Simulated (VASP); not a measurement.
Set up this calculation in VASP 6.6.1, as the native input.

| Item | Value |
| --- | --- |
| Task | single point |
| Functional | PBE |
| Potentials or basis | VASP PAW PBE potentials, release 64 (Li_sv, Pr_3, N), 4f in core |
| Cutoff | 750 eV |
| k mesh | 4 × 4 × 4 |
| Occupations | gaussian, width 0.2 eV |
| Spin | no spin polarisation |
| Dipole correction | no |
| Further INCAR settings | ALGO = Normal; EDIFF = 1e-06; NBANDS = 32 |

The structure of LiPr3N2 lies in POSCAR:

```
LiPr3N2
1.0
    6.8833957620     -0.0000000037      0.0000000000
   -3.4416978778      5.9611955961      0.0000000000
    0.0000000000      0.0000000000      3.3428205832
Li Pr N
1 3 2
Direct
    0.0000000000      0.0000000000      0.0000000000
    0.5000000000      0.0000000000      0.0000000000
    0.0000000000      0.5000000000      0.0000000000
    0.5000000000      0.5000000000      0.0000000000
    0.3333333333      0.6666666667      0.5000554266
    0.6666666667      0.3333333333      0.4999445734
```

The cell was generated, and may not be a known phase.

One way to write it, as run:

INCAR

```
PREC     = Accurate       # precision mode
ENCUT    = 750            # plane-wave cutoff, eV
EDIFF    = 1E-6           # SCF threshold, eV
ISMEAR   = 0              # smearing method
SIGMA    = 0.2            # smearing width, eV
LREAL    = F              # projectors in reciprocal space
LASPH    = T              # aspherical terms in the spheres
NELM     = 200            # most SCF steps
ALGO     = Normal         # electronic algorithm
ISIF     = 2              # what is computed and relaxed
LWAVE    = F              # write WAVECAR
LCHARG   = F              # write CHGCAR
GGA      = PE             # functional
NBANDS   = 32             # bands
GGA_COMPAT= F            
LMAXMIX  = 6              # l up to which the mixer works
```

KPOINTS

```
Automatic mesh
0
Gamma
  4 4 4
```

Potentials or basis: VASP PAW PBE potentials, release 64 (Li_sv, Pr_3, N), 4f in core.

Run with:

```sh
$ cat potpaw_PBE.64/Li_sv/POTCAR potpaw_PBE.64/Pr_3/POTCAR potpaw_PBE.64/N/POTCAR > POTCAR
$ mpirun -np 1 vasp_std > vasp.out
```

It gave:

```
Pressure               : 0.0 GPa
Band gap on the k mesh : zero (bands 23 and 24 overlap by 0.97 eV)
```

Caveat: the k points lie up to 0.47 Å⁻¹ apart, too coarse for converged energies and pressures of a metal; spin-orbit coupling is left out, which moves the levels of the heavy elements; the 4f electrons are frozen in the core, so they carry no moment and show no levels; the run has no spin polarisation.

Wall time 86 s on 1 thread of Intel(R) Xeon(R) 6975P-C (Granite Rapids), with other jobs on the host, peak memory 0.4 GiB.
